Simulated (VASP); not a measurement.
# GaSb in VASP: notebook

The runs below take GaSb through single point, with PBE+D3(BJ).

Everything below comes from runs of VASP 6.6.1. Logs are shortened: lines on timing, memory, paths and dates and some standing lists are left out, and cuts for length are marked.

### Step 1. The cell of the first run

The cell holds a slab with vacuum, 2 atoms: a = 4.429 Å, b = 4.429 Å, c = 28.000 Å, α = 90.00°, β = 90.00°, γ = 120.00°.

### Step 2. Single point, PBE+D3(BJ)

INCAR

```
ALGO     = Normal         # electronic algorithm
DIPOL    = 0.5 0.5 0.500
EDIFF    = 1E-6           # SCF threshold, eV
ENCUT    = 400            # plane-wave cutoff, eV
GGA      = PE             # functional
GGA_COMPAT= False        
IDIPOL   = 3            
ISIF     = 2              # what is computed and relaxed
ISMEAR   = 0              # smearing method
IVDW     = 12             # dispersion correction
LASPH    = True           # aspherical terms in the spheres
LCHARG   = True           # write CHGCAR
LDIPOL   = True         
LELF     = True           # ELF
LREAL    = False          # projectors in reciprocal space
LVACPOTAV= True         
LVHAR    = True         
LWAVE    = False          # write WAVECAR
NBANDS   = 16             # bands
NELM     = 120            # most SCF steps
NELMDL   = -8           
PREC     = Accurate       # precision mode
SIGMA    = 0.1            # smearing width, eV
```

KPOINTS

```
k-points
0
Gamma
  6 6 1
```

POSCAR

```
GaSb
1.0
    4.4293168774      0.0000000000      0.0000000000
   -2.2146584387      3.8359009372      0.0000000000
    0.0000000000      0.0000000000     28.0000000000
Ga Sb
1 1
Direct
    0.3333333333      0.6666666667      0.5093214286
    0.6666666667      0.3333333333      0.4906785714
```

Potentials or basis: VASP PAW PBE potentials, release 64 (Ga_d, Sb).

Command:

```
$ cat potpaw_PBE.64/Ga_d/POTCAR potpaw_PBE.64/Sb/POTCAR > POTCAR
$ mpirun -np 1 vasp_std > vasp.out
```

OUTCAR:

```text
EDIFF = 1E-6
   ENCUT = 400
   GGA = PE
   ISIF = 2
   ISMEAR = 0
   IVDW = 12
   LASPH = True
   LREAL = False
   NELM = 120
   NELMDL = -8
   PREC = Accurate
 IVDW          = 12

 ion  position               nearest neighbor table
   1  0.333  0.667  0.509-   2 2.61   2 2.61   2 2.61
   2  0.667  0.333  0.491-   1 2.61   1 2.61   1 2.61

  LATTYP: Found a hexagonal cell.
 ALAT       =     4.4293168774
 C/A-ratio  =     6.3215165623

  Lattice vectors:

 A1 = (   4.4293168774,   0.0000000000,   0.0000000000)
 A2 = (  -2.2146584387,   3.8359009372,   0.0000000000)
 A3 = (   0.0000000000,   0.0000000000,  28.0000000000)

Analysis of symmetry for initial positions (statically):
=====================================================================
 Subroutine PRICEL returns:
 Original cell was already a primitive cell.

 Routine SETGRP: Setting up the symmetry group for a
 hexagonal supercell.

 Subroutine GETGRP returns: Found  6 space group operations
 (whereof  6 operations were pure point group operations)
 out of a pool of 24 trial point group operations.

The static configuration has the point symmetry C_3v.

Analysis of symmetry for dynamics (positions and initial velocities):
=====================================================================
 Subroutine PRICEL returns:
 Original cell was already a primitive cell.

 Routine SETGRP: Setting up the symmetry group for a
 hexagonal supercell.

 Subroutine GETGRP returns: Found  6 space group operations
 (whereof  6 operations were pure point group operations)
 out of a pool of 24 trial point group operations.

The dynamic configuration has the point symmetry C_3v.

 Subroutine INISYM returns: Found  6 space group operations
 (whereof  6 operations are pure point group operations),
 and found     1 'primitive' translations

----------------------------------------------------------------------------------------

                                     Primitive cell

  volume of cell :     475.7318

  direct lattice vectors                    reciprocal lattice vectors
     4.429316877  0.000000000  0.000000000     0.225768449  0.130347475  0.000000000
    -2.214658439  3.835900937  0.000000000     0.000000000  0.260694949  0.000000000
     0.000000000  0.000000000 28.000000000     0.000000000  0.000000000  0.035714286

  length of vectors
     4.429316877  4.429316877 28.000000000     0.260694949  0.260694949  0.035714286

  position of ions in fractional coordinates (direct lattice)
     0.333333333  0.666666667  0.509321429
     0.666666667  0.333333333  0.490678571

  ion indices of the primitive-cell ions
   primitive index   ion index
                 1           1
                 2           2

----------------------------------------------------------------------------------------

 KPOINTS: k-points

Automatic generation of k-mesh.
 Grid dimensions read from file:
 generate k-points for:    6    6    1

 Generating k-lattice:

  Cartesian coordinates                     Fractional coordinates (reciprocal lattice)
     0.037628075  0.021724579  0.000000000     0.166666667  0.000000000  0.000000000
     0.000000000  0.043449158  0.000000000     0.000000000  0.166666667  0.000000000
     0.000000000  0.000000000  0.035714286     0.000000000  0.000000000  1.000000000

  Length of vectors
     0.043449158  0.043449158  0.035714286

  Shift w.r.t. Gamma in fractional coordinates (k-lattice)
     0.000000000  0.000000000  0.000000000

 Subroutine IBZKPT returns following result:
 ===========================================

 Found      7 irreducible k-points:

 Following reciprocal coordinates:
            Coordinates               Weight
  0.000000  0.000000  0.000000      1.000000
  0.166667  0.000000  0.000000      6.000000
  0.333333  0.000000  0.000000      6.000000
  0.500000  0.000000  0.000000      3.000000
  0.166667  0.166667  0.000000      6.000000
  0.333333  0.166667  0.000000     12.000000
  0.333333  0.333333  0.000000      2.000000
   k-points           NKPTS =      7   k-points in BZ     NKDIM =      7   number of bands    NBANDS=     16
   number of dos      NEDOS =    301   number of ions     NIONS =      2
   total plane-waves  NPLWV = 172800
   dimension x,y,z NGX =    30 NGY =   30 NGZ =  192
   dimension x,y,z NGXF=    60 NGYF=   60 NGZF=  384
   ions per type =               1   1
   NGX,Y,Z   is equivalent  to a cutoff of  11.26, 11.26, 11.40 a.u.
   NGXF,Y,Z  is equivalent  to a cutoff of  22.52, 22.52, 22.80 a.u.
 SYSTEM =  unknown system
   PREC   = accura    normal or accurate (medium, high low for compatibility)
   ISTART =      0    job   : 0-new  1-cont  2-samecut
   ICHARG =      2    charge: 1-file 2-atom 10-const
   ISPIN  =      1    spin polarized calculation?
   LNONCOLLINEAR =      F non collinear calculations
   LSORBIT =      F    spin-orbit coupling
   LASPH  =      T    aspherical Exc in radial PAW
   ENCUT  =  400.0 eV  29.40 Ry    5.42 a.u.   7.22  7.22 45.66*2*pi/ulx,y,z
   NELM   =    120;   NELMIN=  2; NELMDL= -8     # of ELM steps
   EDIFF  = 0.1E-05   stopping-criterion for ELM
   LREAL  =      F    real-space projection
   EDIFFG = 0.1E-04   stopping-criterion for IOM
   NSW    =      0    number of steps for IOM
   IBRION =     -1    ionic relax: 0-MD 1-quasi-New 2-CG
   NFREE  =      0    steps in history (QN), initial steepest desc. (CG)
   ISIF   =      2    stress and relaxation
   ISYM   =      2    0-nonsym 1-usesym 2-fastsym
   POTIM  = 0.5000    time-step for ionic-motion
   TEBEG  =    0.0;   TEEND  =   0.0 temperature during run
   PSTRESS=    0.0 pullay stress
   NELECT =      18.0000    total number of electrons
   NUPDOWN=      -1.0000    fix difference up-down
   EMIN   =  10.00;   EMAX   =-10.00  energy-range for DOS
   EFERMI =   0.00;   METHOD = LEGACY
   ISMEAR =     0;   SIGMA  =   0.10  broadening in eV -4-tet -1-fermi 0-gaus
   EFERMI_NEDOS =   21; number of points for ismear=-14 and -15
   IALGO  =     38    algorithm
   IMIX   =      4    mixing-type and parameters
     AMIX     =   0.40;   BMIX     =  1.00
     AMIX_MAG =   1.60;   BMIX_MAG =  1.00
  volume/ion in A,a.u.               =     237.87      1605.20
  Fermi-wavevector in a.u.,A,eV,Ry     =   0.549598  1.038589  4.109744  0.302058
  Thomas-Fermi vector in A             =   1.580798
   LORBIT       =      0    0 simple, 1 ext, 2 COOP (PROOUT), +10 PAW based schemes
   GGA     = PE    functional components
   LHFCALC =     F    Hartree Fock is set to
   AEXX    =    0.0000 exact exchange contribution
   IVDW    =    12    specifies the selected vdW correction
   LEPSILON=     F    determine dielectric tensor
   LRPA    =     F    only Hartree local field effects (RPA)
 non-spin polarized calculation
 Gauss-broadening in eV      SIGMA  =   0.10
  energy-cutoff  :      400.00
  volume of cell :      475.73
 maximum number of plane-waves:      8673
 NGX is ok and might be reduce to    30
   NGX = 15   NGY = 15   NGZ = 91

 dipolmoment           0.000000      0.000000      0.000000 electrons x Angstroem

 number of electron      18.0000001 magnetization

 dipolmoment           0.000000      0.000000     -0.037321 electrons x Angstroem

 Free energy of the ion-electron system (eV)
  ---------------------------------------------------
  ext. energy  EPLUGINS =         0.00000000
  ---------------------------------------------------
  free energy    TOTEN  =        -6.54693650 eV

  energy without entropy =       -6.54469114  energy(sigma->0) =       -6.54581382

 E-fermi :  -3.7007     XC(G=0):  -1.5721

 val. band max:       -3.7970299143   @ k =   0.3333   0.3333   0.0000
 cond. band min:      -3.6341187709   @ k =   0.0000   0.0000   0.0000
 fundamental gap:      0.1629111434
 Fermi energy:        -3.7007122092

 k-point     1 :       0.0000    0.0000    0.0000
  band No.  band energies     occupation
      1     -18.6015      2.00000
      2     -18.5420      2.00000
      3     -18.5420      2.00000
      4     -18.4999      2.00000
      5     -18.4999      2.00000
      6     -13.8120      2.00000
[... 8 lines left out ...]
     15       1.0954      0.00000
     16       1.4658      0.00000

 k-point     2 :       0.1667    0.0000    0.0000
  band No.  band energies     occupation
      1     -18.5967      2.00000
      2     -18.5450      2.00000
      3     -18.5416      2.00000
      4     -18.5019      2.00000
      5     -18.4960      2.00000
      6     -13.5798      2.00000
[... 8 lines left out ...]
     15       1.2431      0.00000
     16       1.4804      0.00000

 k-point     3 :       0.3333    0.0000    0.0000
  band No.  band energies     occupation
      1     -18.5870      2.00000
      2     -18.5515      2.00000
      3     -18.5412      2.00000
      4     -18.5061      2.00000
      5     -18.4879      2.00000
      6     -12.9539      2.00000
[... 8 lines left out ...]
     15       2.6549      0.00000
     16       2.7535      0.00000

 k-point     4 :       0.5000    0.0000    0.0000
  band No.  band energies     occupation
      1     -18.5816      2.00000
      2     -18.5553      2.00000
      3     -18.5410      2.00000
      4     -18.5082      2.00000
      5     -18.4836      2.00000
      6     -12.4500      2.00000
[... 8 lines left out ...]
     15       3.2813      0.00000
     16       3.3757      0.00000

 k-point     5 :       0.1667    0.1667    0.0000
  band No.  band energies     occupation
      1     -18.5891      2.00000
      2     -18.5497      2.00000
      3     -18.5415      2.00000
      4     -18.5049      2.00000
      5     -18.4901      2.00000
      6     -13.1439      2.00000
[... 8 lines left out ...]
     15       1.9752      0.00000
     16       2.3841      0.00000

 k-point     6 :       0.3333    0.1667    0.0000
  band No.  band energies     occupation
      1     -18.5800      2.00000
      2     -18.5558      2.00000
      3     -18.5418      2.00000
      4     -18.5081      2.00000
      5     -18.4842      2.00000
      6     -12.4810      2.00000
[... 8 lines left out ...]
     15       2.9226      0.00000
     16       3.1311      0.00000

 k-point     7 :       0.3333    0.3333    0.0000
  band No.  band energies     occupation
      1     -18.5738      2.00000
      2     -18.5598      2.00000
      3     -18.5424      2.00000
      4     -18.5092      2.00000
      5     -18.4827      2.00000
      6     -12.1590      2.00000
[... 8 lines left out ...]
     15       2.9190      0.00000
     16       3.1763      0.00000

------------------------ aborting loop because EDIFF is reached ----------------------------------------

 Edisp (eV)   -0.27120

 E8    (eV) :    -0.1354

  FORCE on cell =-STRESS in cart. coord.  units (eV):
  Direction    XX          YY          ZZ          XY          YZ          ZX
  --------------------------------------------------------------------------------------
  -------------------------------------------------------------------------------------
  Total      -0.57309    -0.57309     0.09576     0.00000     0.00000     0.00000
  in kB      -1.93006    -1.93006     0.32251     0.00000     0.00000     0.00000
  external pressure =       -1.18 kB  Pullay stress =        0.00 kB

 VOLUME and BASIS-vectors are now :
 -----------------------------------------------------------------------------
  energy-cutoff  :      400.00
  volume of cell :      475.73
      direct lattice vectors                 reciprocal lattice vectors
     4.429316877  0.000000000  0.000000000     0.225768449  0.130347475  0.000000000
    -2.214658439  3.835900937  0.000000000     0.000000000  0.260694949  0.000000000
     0.000000000  0.000000000 28.000000000     0.000000000  0.000000000  0.035714286

 POSITION                                       TOTAL-FORCE (eV/Angst)
 -----------------------------------------------------------------------------------
     -0.00000      2.55727     14.26100        -0.000000     -0.000000      0.291937
      2.21466      1.27863     13.73900         0.000000      0.000000     -0.291937
 -----------------------------------------------------------------------------------
    total drift:                                0.000001      0.000000      0.000933

  FREE ENERGIE OF THE ION-ELECTRON SYSTEM (eV)
  ---------------------------------------------------
  free  energy   TOTEN  =        -6.8181336242 eV

  energy  without entropy=       -6.8158882704  energy(sigma->0) =       -6.81701095

 vacuum level on the upper side and lower side of the slab         0.929         1.326
```

Run time: 67 s. Hardware: 1 thread of AMD EPYC 7R13 (Zen 3), shared host; peak memory 0.37 GiB.

Results:

- Free energy: -6.8181 eV
- Largest force: 0.292 eV/Å
- Band gap on the k mesh: 0.16 eV (least direct gap 0.56 eV)
- Dispersion energy per atom: -0.136 eV

Forces on the atoms (eV/Å):
```
Ga   0.000  0.000  0.292
Sb   0.000  0.000 -0.292
```

Caveat: semilocal functionals underestimate gaps, and a narrow one can read as zero; spin-orbit coupling is left out, which moves the levels of the heavy elements.

### Step 3. Single point, PBE+D3(BJ)

This run uses another cell than the first one.

INCAR

```
PREC = Accurate
ENCUT = 400
EDIFF = 1E-6
ISMEAR = 0
SIGMA = 0.01
LREAL = F
LASPH = T
NELM = 120
ALGO = Normal
ISIF = 2
LWAVE = F
LCHARG = F
LDIPOL = T
IDIPOL = 3
DIPOL = 0.5 0.5 0.500
GGA = PE
IVDW = 12
NBANDS = 16
GGA_COMPAT = F
NELMDL = -8
```

KPOINTS

```
Automatic mesh
0
Gamma
  9 9 1
```

POSCAR

```
GaSb
1.0
    4.3491655498      0.0000000000      0.0000000000
   -2.1745827749      3.7664878514      0.0000000000
    0.0000000000      0.0000000000     28.0000000000
Ga Sb
1 1
Direct
    0.3333333333      0.6666666667      0.5125918837
    0.6666666667      0.3333333333      0.4874081163
```

Potentials or basis: VASP PAW PBE potentials, release 64 (Ga_d, Sb).

Command:

```
$ cat potpaw_PBE.64/Ga_d/POTCAR potpaw_PBE.64/Sb/POTCAR > POTCAR
$ mpirun -np 1 vasp_std > vasp.out
```

OUTCAR:

```text
PREC = Accurate
   ENCUT = 400
   EDIFF = 1E-6
   ISMEAR = 0
   LREAL = F
   LASPH = T
   NELM = 120
   ISIF = 2
   GGA = PE
   IVDW = 12
   NELMDL = -8
 IVDW          = 12

 ion  position               nearest neighbor table
   1  0.333  0.667  0.513-   2 2.61   2 2.61   2 2.61
   2  0.667  0.333  0.487-   1 2.61   1 2.61   1 2.61

  LATTYP: Found a hexagonal cell.
 ALAT       =     4.3491655498
 C/A-ratio  =     6.4380165987

  Lattice vectors:

 A1 = (   4.3491655498,   0.0000000000,   0.0000000000)
[... 406 lines left out ...]

 Edisp (eV)   -0.28236

 E8    (eV) :    -0.1412

  FORCE on cell =-STRESS in cart. coord.  units (eV):
  Direction    XX          YY          ZZ          XY          YZ          ZX
  --------------------------------------------------------------------------------------
  -------------------------------------------------------------------------------------
  Total      -0.02418    -0.02418    -0.04689     0.00000     0.00000     0.00000
  in kB      -0.08448    -0.08448    -0.16380     0.00000     0.00000     0.00000
  external pressure =       -0.11 kB  Pullay stress =        0.00 kB

 VOLUME and BASIS-vectors are now :
 -----------------------------------------------------------------------------
  energy-cutoff  :      400.00
  volume of cell :      458.67
      direct lattice vectors                 reciprocal lattice vectors
     4.349165550  0.000000000  0.000000000     0.229929164  0.132749665  0.000000000
    -2.174582775  3.766487851  0.000000000     0.000000000  0.265499330  0.000000000
     0.000000000  0.000000000 28.000000000     0.000000000  0.000000000  0.035714286

 POSITION                                       TOTAL-FORCE (eV/Angst)
 -----------------------------------------------------------------------------------
     -0.00000      2.51099     14.35257         0.000000     -0.000000      0.014332
      2.17458      1.25550     13.64743        -0.000000      0.000000     -0.014332
 -----------------------------------------------------------------------------------
    total drift:                               -0.000000      0.000001      0.001561

  FREE ENERGIE OF THE ION-ELECTRON SYSTEM (eV)
  ---------------------------------------------------
  free  energy   TOTEN  =        -6.8760894354 eV

  energy  without entropy=       -6.8760894354  energy(sigma->0) =       -6.87608944

 vacuum level on the upper side and lower side of the slab         0.873         1.388
```

stdout:

```text
POSCAR found type information on POSCAR GaSb
 POSCAR found :  2 types and       2 ions
 scaLAPACK will be used
 LDA part: xc-table for (Slater+PW92), standard interpolation
 POSCAR, INCAR and KPOINTS ok, starting setup
 FFT: planning ... GRIDC
 FFT: planning ... GRID_SOFT
 FFT: planning ... GRID
 WAVECAR not read
 entering main loop
```

Wall time 79 s (1 thread of AMD EPYC 7R13 (Zen 3), shared host); peak memory 0.35 GiB.

Results:

```yaml
Free_energy: -6.8761 eV
Largest_force: 0.014 eV/Å
Band_gap_on_the_k_mesh: 0.92 eV
Dispersion_energy_per_atom: -0.141 eV
```

Forces on the atoms (eV/Å):
```
Ga   0.000  0.000  0.014
Sb   0.000  0.000 -0.014
```

Levels at points of the mesh, in eV from the valence-band top:
| k point | band 6 | band 7 | band 8 | band 9 | band 10 | band 11 | band 12 | band 13 |
| --- | --- | --- | --- | --- | --- | --- | --- | --- |
| (0.00, 0.00, 0.00) | -9.93 | -2.51 | 0.00 | 0.00 | 0.92 | 2.94 | 4.22 | 4.22 |

Caveat: spin-orbit coupling is left out, which moves the levels of the heavy elements.

### Step 4. Single point, PBE+D3(BJ)

INCAR is that of step 3.

KPOINTS is that of step 3.

POSCAR

```
GaSb
1.0
    4.4293168774      0.0000000000      0.0000000000
   -2.2146584387      3.8359009372      0.0000000000
    0.0000000000      0.0000000000     28.0000000000
Ga Sb
1 1
Direct
    0.3333333333      0.6666666667      0.5093214286
    0.6666666667      0.3333333333      0.4906785714
```

Command:

```
$ cat potpaw_PBE.64/Ga_d/POTCAR potpaw_PBE.64/Sb/POTCAR > POTCAR
$ mpirun -np 1 vasp_std > vasp.out
```

Wall time 96 s (1 thread of AMD EPYC 7R13 (Zen 3), shared host); peak memory 0.38 GiB.

The run converged. Its results:

```
Free energy                : -6.8346 eV
Largest force              : 0.304 eV/Å
Band gap on the k mesh     : 0.16 eV (least direct gap 0.56 eV)
Dispersion energy per atom : -0.136 eV
```

Forces on the atoms (eV/Å):
```
Ga   0.000  0.000  0.304
Sb   0.000  0.000 -0.304
```

Levels at points of the mesh, in eV from the valence-band top:
```csv
k point,band 7,band 8,band 9,band 10,band 11,band 12
"(0.00, 0.00, 0.00)",-2.28,-0.41,-0.41,0.16,3.27,3.91
```

Caveat: semilocal functionals underestimate gaps, and a narrow one can read as zero; spin-orbit coupling is left out, which moves the levels of the heavy elements.

### Step 5. The runs side by side

```tsv
cell	k mesh	smearing	gap on the mesh (eV)	largest force (eV/Å)
a = 4.429, b = 4.429, c = 28.000 Å, angles 90.0, 90.0, 120.0°, 2 atoms, atomic positions A	6 × 6 × 1	gaussian 0.1 eV	0.16	0.29
a = 4.349, b = 4.349, c = 28.000 Å, angles 90.0, 90.0, 120.0°, 2 atoms, atomic positions B	9 × 9 × 1	gaussian 0.01 eV	0.92	0.01
a = 4.429, b = 4.429, c = 28.000 Å, angles 90.0, 90.0, 120.0°, 2 atoms, atomic positions A	9 × 9 × 1	gaussian 0.01 eV	0.16	0.30
```

Alike in all rows: task single point; level PBE+D3(BJ); potentials or basis VASP PAW PBE potentials, release 64 (Ga_d, Sb); no spin polarisation; cutoff (eV) 400.

Caveats: spin-orbit coupling is left out, which moves the levels of the heavy elements; semilocal functionals underestimate gaps, and a narrow one can read as zero (at least some runs).

Total energies depend on the potentials used, so only differences within one code and one set of settings carry meaning.
